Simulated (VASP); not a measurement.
# RbScS2 (P1) in VASP: single point with PBE

Aim: the single point of RbScS2 with PBE.

Everything below comes from runs of VASP 6.6.1. Logs are shortened: lines on timing, memory, paths and dates and some standing lists are left out, and cuts for length are marked.

## Step 1: The cell of the first run

The typed cell holds 4 atoms: a = 3.708 Å, b = 3.849 Å, c = 7.821 Å, α = 103.97°, β = 101.51°, γ = 60.78°.

## Step 2: Single point, PBE

INCAR reads:

```
SYSTEM = RbScS2
PREC = Accurate
ENCUT = 400
EDIFF = 1E-6
ISMEAR = 1
SIGMA = 0.15
LREAL = .FALSE.
LASPH = .TRUE.
NELM = 120
ALGO = Normal
ISIF = 2
LWAVE = .FALSE.
LCHARG = .FALSE.
GGA = PE
NBANDS = 24
GGA_COMPAT = .FALSE.
```

KPOINTS reads:

```
regular mesh
0
G
  5 4 2
  0 0 0
```

POSCAR reads:

```
RbScS2
1.0
    1.8413380000      3.2180970000      0.0752060000
   -1.9819370000      3.2992710000      0.0004810000
    0.1942140000     -2.0862860000      7.5350150000
Rb Sc S
1 1 2
Direct
    0.9818125997      0.0194179018      1.0033993909
    0.4390436877      0.4893223188      0.4997383438
    0.2226158245      0.2133484813      0.6542745215
    0.7496814582      0.7566218387      0.3085867143
```

Potentials or basis: VASP PAW PBE potentials, release 64 (Rb_sv, Sc_sv, S).

The run is started by

```sh
$ cat potpaw_PBE.64/Rb_sv/POTCAR potpaw_PBE.64/Sc_sv/POTCAR potpaw_PBE.64/S/POTCAR > POTCAR
$ mpirun -np 1 vasp_std > vasp.out
```

OUTCAR:

```text
SYSTEM = RbScS2
   PREC = Accurate
   ENCUT = 400
   EDIFF = 1E-6
   ISMEAR = 1
   LREAL = .FALSE.
   LASPH = .TRUE.
   NELM = 120
   ISIF = 2
   GGA = PE

 ion  position               nearest neighbor table
   1  0.982  0.019  0.003-   4 3.11   4 3.21   4 3.24   3 3.38   3 3.44   3 3.47   2 4.24   2 4.27
                             2 4.31   2 4.42   2 4.46   2 4.55
   2  0.439  0.489  0.500-   3 2.25   3 2.54   4 2.55   4 2.64   4 2.68   3 2.69   1 4.24   1 4.27
                             1 4.31   1 4.42   1 4.46   1 4.55
   3  0.223  0.213  0.654-   2 2.25   2 2.54   2 2.69   1 3.38   1 3.44   1 3.47
   4  0.750  0.757  0.309-   2 2.55   2 2.64   2 2.68   1 3.11   1 3.21   1 3.24

  LATTYP: Found a triclinic cell.
 ALAT       =     3.7084133904
 B/A-ratio  =     1.0314024440
 C/A-ratio  =     2.3748225918
 COS(alpha) =     0.0122905401
 COS(beta)  =     0.4571661216
 COS(gamma) =     0.4783027519

  Lattice vectors:

 A1 = (  -1.8413380000,  -3.2180970000,  -0.0752060000)
 A2 = (  -3.8232750000,   0.0811740000,  -0.0747250000)
 A3 = (  -0.0536150000,  -4.4310820000,  -7.6107020000)

Analysis of symmetry for initial positions (statically):
=====================================================================
 Subroutine PRICEL returns:
 Original cell was already a primitive cell.

 Routine SETGRP: Setting up the symmetry group for a
 triclinic supercell.

 Subroutine GETGRP returns: Found  1 space group operations
 (whereof  1 operations were pure point group operations)
 out of a pool of  2 trial point group operations.

The static configuration has the point symmetry C_1 .

Analysis of symmetry for dynamics (positions and initial velocities):
=====================================================================
 Subroutine PRICEL returns:
 Original cell was already a primitive cell.

 Routine SETGRP: Setting up the symmetry group for a
 triclinic supercell.

 Subroutine GETGRP returns: Found  1 space group operations
 (whereof  1 operations were pure point group operations)
 out of a pool of  2 trial point group operations.

The dynamic configuration has the point symmetry C_1 .

 Subroutine INISYM returns: Found  1 space group operations
 (whereof  1 operations are pure point group operations),
 and found     1 'primitive' translations

----------------------------------------------------------------------------------------

                                     Primitive cell

  volume of cell :      94.0995

[... 88 lines left out ...]
   NELM   =    120;   NELMIN=  2; NELMDL= -5     # of ELM steps
   EDIFF  = 0.1E-05   stopping-criterion for ELM
   LREAL  =      F    real-space projection
   EDIFFG = 0.1E-04   stopping-criterion for IOM
   NSW    =      0    number of steps for IOM
   IBRION =     -1    ionic relax: 0-MD 1-quasi-New 2-CG
   NFREE  =      0    steps in history (QN), initial steepest desc. (CG)
   ISIF   =      2    stress and relaxation
   ISYM   =      2    0-nonsym 1-usesym 2-fastsym
   POTIM  = 0.5000    time-step for ionic-motion
   TEBEG  =    0.0;   TEEND  =   0.0 temperature during run
   PSTRESS=    0.0 pullay stress
   NELECT =      32.0000    total number of electrons
   NUPDOWN=      -1.0000    fix difference up-down
   EMIN   =  10.00;   EMAX   =-10.00  energy-range for DOS
   EFERMI =   0.00;   METHOD = LEGACY
   ISMEAR =     1;   SIGMA  =   0.15  broadening in eV -4-tet -1-fermi 0-gaus
   EFERMI_NEDOS =   21; number of points for ismear=-14 and -15
   IALGO  =     38    algorithm
   IMIX   =      4    mixing-type and parameters
     AMIX     =   0.40;   BMIX     =  1.00
     AMIX_MAG =   1.60;   BMIX_MAG =  1.00
  volume/ion in A,a.u.               =      23.52       158.75
  Fermi-wavevector in a.u.,A,eV,Ry     =   1.142692  2.159374 17.765727  1.305744
  Thomas-Fermi vector in A             =   2.279389
   LORBIT       =      0    0 simple, 1 ext, 2 COOP (PROOUT), +10 PAW based schemes
   GGA     = PE    functional components
   LHFCALC =     F    Hartree Fock is set to
   AEXX    =    0.0000 exact exchange contribution
   IVDW    =     0    specifies the selected vdW correction
   LEPSILON=     F    determine dielectric tensor
   LRPA    =     F    only Hartree local field effects (RPA)
 non-spin polarized calculation
 Methfessel and Paxton  Order N= 1 SIGMA  =   0.15
  energy-cutoff  :      400.00
  volume of cell :       94.10
 maximum number of plane-waves:      1718
   NGX = 13   NGY = 13   NGZ = 25

 number of electron      32.0000001 magnetization

 Free energy of the ion-electron system (eV)
  ---------------------------------------------------
  ext. energy  EPLUGINS =         0.00000000
  ---------------------------------------------------
  free energy    TOTEN  =       -21.72882108 eV

  energy without entropy =      -21.72932100  energy(sigma->0) =      -21.72898772

 E-fermi :   3.1714     XC(G=0):  -9.2640

 val. band max:        3.0641826042   @ k =   0.0000   0.0000   0.0000
 cond. band min:       4.9366345443   @ k =  -0.0000   0.5000   0.5000
 fundamental gap:      1.8724519401
 Fermi energy:         3.1713600167

 k-point     1 :       0.0000    0.0000    0.0000
  band No.  band energies     occupation
      1     -45.6910      2.00000
      2     -24.3814      2.00000
      3     -24.3139      2.00000
      4     -24.2928      2.00000
      5     -23.6797      2.00000
      6      -9.3112      2.00000
[... 583 lines left out ...]
     23       9.1181      0.00000
     24       9.8679      0.00000

------------------------ aborting loop because EDIFF is reached ----------------------------------------

  FORCE on cell =-STRESS in cart. coord.  units (eV):
  Direction    XX          YY          ZZ          XY          YZ          ZX
  --------------------------------------------------------------------------------------
  -------------------------------------------------------------------------------------
  Total        2.1570842      6.0502452      3.0718559     -0.0248639     -2.5444273     -0.6924259
  in kB       36.7274102    103.0139828     52.3026926     -0.4233435    -43.3224747    -11.7895308
  external PRESSURE =      64.0146952 kB  Pullay stress =       0.0000000 kB

 VOLUME and BASIS-vectors are now :
 -----------------------------------------------------------------------------
  energy-cutoff  :      400.00
  volume of cell :       94.10
      direct lattice vectors                 reciprocal lattice vectors
     1.841338000  3.218097000  0.075206000     0.264199666  0.158704524  0.037132209
    -1.981937000  3.299271000  0.000481000    -0.259356393  0.147289852  0.047466315
     0.194214000 -2.086286000  7.535015000    -0.002620386 -0.001593411  0.132340095

 POSITION                                       TOTAL-FORCE (eV/Angst)
 -----------------------------------------------------------------------------------
      1.77002      3.21654      0.09946         0.103024     -0.077708     -0.183831
     -0.06432      1.98469      3.79879         0.231067      2.005737     -1.951255
      0.11414      0.05529      4.94681        -0.310363     -2.082394      2.414653
     -0.05923      4.26505      2.38195        -0.023728      0.154366     -0.279567
 -----------------------------------------------------------------------------------
    total drift:                               -0.000050     -0.000070     -0.000365

  FREE ENERGIE OF THE ION-ELECTRON SYSTEM (eV)
  ---------------------------------------------------
  free  energy   TOTEN  =       -21.7288210849 eV

  energy  without entropy=      -21.7293210034  energy(sigma->0) =      -21.72898772
```

OSZICAR:

```text
N       E                     dE             d eps       ncg     rms          rms(c)
DAV:   1     0.287544502497E+03    0.28754E+03   -0.12520E+04  1056   0.103E+03
DAV:   2    -0.112209358971E+01   -0.28867E+03   -0.27397E+03  1208   0.327E+02
DAV:   3    -0.237912964185E+02   -0.22669E+02   -0.22032E+02  1632   0.962E+01
DAV:   4    -0.246962220673E+02   -0.90493E+00   -0.90347E+00  1680   0.176E+01
DAV:   5    -0.247149090979E+02   -0.18687E-01   -0.18682E-01  1520   0.242E+00    0.117E+01
DAV:   6    -0.218571444750E+02    0.28578E+01   -0.61984E+00  1496   0.225E+01    0.628E+00
DAV:   7    -0.217471225470E+02    0.11002E+00   -0.52861E-01  1424   0.427E+00    0.400E+00
DAV:   8    -0.217280736967E+02    0.19049E-01   -0.15554E-01  1640   0.264E+00    0.556E-01
DAV:   9    -0.217286093299E+02   -0.53563E-03   -0.48054E-02  1472   0.145E+00    0.543E-01
DAV:  10    -0.217285043205E+02    0.10501E-03   -0.32209E-03  1640   0.456E-01    0.287E-01
DAV:  11    -0.217287175909E+02   -0.21327E-03   -0.12485E-03  1336   0.225E-01    0.120E-01
DAV:  12    -0.217288105173E+02   -0.92926E-04   -0.21347E-04  1568   0.881E-02    0.809E-02
DAV:  13    -0.217288180417E+02   -0.75245E-05   -0.32235E-05  1472   0.463E-02    0.407E-02
DAV:  14    -0.217288210220E+02   -0.29803E-05   -0.12431E-05  1472   0.213E-02    0.182E-02
DAV:  15    -0.217288210849E+02   -0.62847E-07   -0.16514E-06  1200   0.106E-02
   1 F= -.21728821E+02 E0= -.21728988E+02  d E =0.499919E-03
```

Wall time 28 s (1 thread of Intel Xeon (Emerald Rapids), shared host); peak memory 0.19 GiB.

What came out:

```yaml
Free_energy: -21.7288 eV
Pressure: 6.4 GPa
Largest_force: 3.204 eV/Å
Band_gap_on_the_k_mesh: 1.87 eV (least direct gap 2.41 eV)
```

Forces in eV/Å, atoms in the order of the input:
```
Rb   0.103 -0.078 -0.184
Sc   0.231  2.006 -1.951
S   -0.310 -2.082  2.415
S   -0.024  0.154 -0.280
```

Levels at points of the mesh, in eV from the valence-band top:
```tsv
k point	band 12	band 13	band 14	band 15	band 16	band 17	band 18	band 19	band 20	band 21
(0.00, 0.00, 0.00)	-2.37	-2.05	-0.59	-0.26	0.00	2.41	2.45	2.79	3.51	4.43
(0.00, 0.50, 0.00)	-3.13	-1.93	-1.76	-1.29	-0.99	2.24	3.21	3.56	3.62	4.77
(0.00, 0.00, 0.50)	-2.35	-2.07	-1.33	-0.33	-0.09	2.43	2.74	3.19	3.28	4.76
(0.00, 0.50, 0.50)	-2.90	-2.03	-1.68	-1.22	-0.94	1.87	3.21	3.56	4.17	4.48
```

Caveat: the k points lie up to 0.45 Å⁻¹ apart; forces of over 1 eV/Å act on the atoms, so gaps and moduli don't describe the material at rest.
